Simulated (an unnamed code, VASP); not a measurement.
Al3Pd in VASP and in the unnamed code

INCAR

```
SYSTEM = Al3Pd
PREC = Accurate ; ENCUT = 500
EDIFF = 1E-6 ; ISMEAR = 0
SIGMA = 0.1 ; LREAL = .FALSE.
LASPH = .TRUE. ; NELM = 120
ALGO = Normal ; ISIF = 2
LWAVE = .FALSE. ; LCHARG = .TRUE.
GGA = PE ; LELF = .TRUE.
LVHAR = .TRUE. ; NBANDS = 18
GGA_COMPAT = .FALSE.
```

File KPOINTS:

```
regular mesh
0
G
  2 4 4
  0 0 0
```

The input POSCAR:

```
Al3Pd
1.0
    4.0261111134     -0.0217623859     -0.0221883929
   -0.0217623859      3.9215980308      0.0236666339
   -0.0221883929      0.0236666339      3.9853406024
Al Pd
3 1
Direct
   -0.0134905822      0.5110067534      0.5066749913
    0.5104671937      0.0047700051      0.4980923938
    0.4691234100      0.5057713553      0.0056699637
    0.0094450547     -0.0011650214      0.0071644243
```

Input for the unnamed code:

```yaml
crystal:
  lattice:
    - [4.0261111134, -0.0217623859, -0.0221883929]
    - [-0.0217623859, 3.9215980308, 0.0236666339]
    - [-0.0221883929, 0.0236666339, 3.9853406024]
  atoms:
    - { symbol: Al, position: [-0.0134905822, 0.5110067534, 0.5066749913] }
    - { symbol: Al, position: [0.5104671937, 0.0047700051, 0.4980923938] }
    - { symbol: Al, position: [0.46912341, 0.5057713553, 0.0056699637] }
    - { symbol: Pd, position: [0.0094450547, -0.0011650214, 0.0071644243] }
basis:
  ecutwfc: 420
kpoints:
  mp_grid: { grid: [2, 4, 4] }
hamiltonian:
  xc: pbe
scf:
  occupations: { method: gaussian, width: 0.1 }
output:
  forces: true
  stress: true
  eigenvalues: true
```

Change from the starting cell: kmesh displaced: [2, 4, 4] Gamma-centred.

Alike in both runs: task single point; functional PBE; k mesh 2 × 4 × 4; occupations gaussian, width 0.1 eV; no spin polarisation.

|  | VASP | unnamed code |
| --- | --- | --- |
| version | VASP 6.6.1 | unnamed code |
| potentials or method | VASP PAW PBE potentials, release 64 (Al, Pd), cutoff 500 eV | scalar-relativistic, plane waves, PAW |
| valence electrons in the cell | 19 | 27 |

The unnamed code gave:

* gap on the k mesh at the Fermi level (eV): none
* pressure (GPa): -1.0
* traceless stress, the component that is largest in VASP (GPa): -0.85
* rms of the force components (eV/Å): 0.154

Estimate VASP's values.

gap on the k mesh at the Fermi level (eV): none; pressure (GPa): -1.1; traceless stress, the component that is largest in VASP (GPa): -0.87; rms of the force components (eV/Å): 0.154.

Atom by atom the forces differ by 0.000 eV/Å (rms over components). A gap of «none» marks a metal or a gap that the smearing closes. VASP's potentials hold 19 valence electrons a cell and the unnamed code's 27, so a difference there can come from the potentials and not from the codes.

The k mesh is coarse, so the values compare programs but aren't converged.
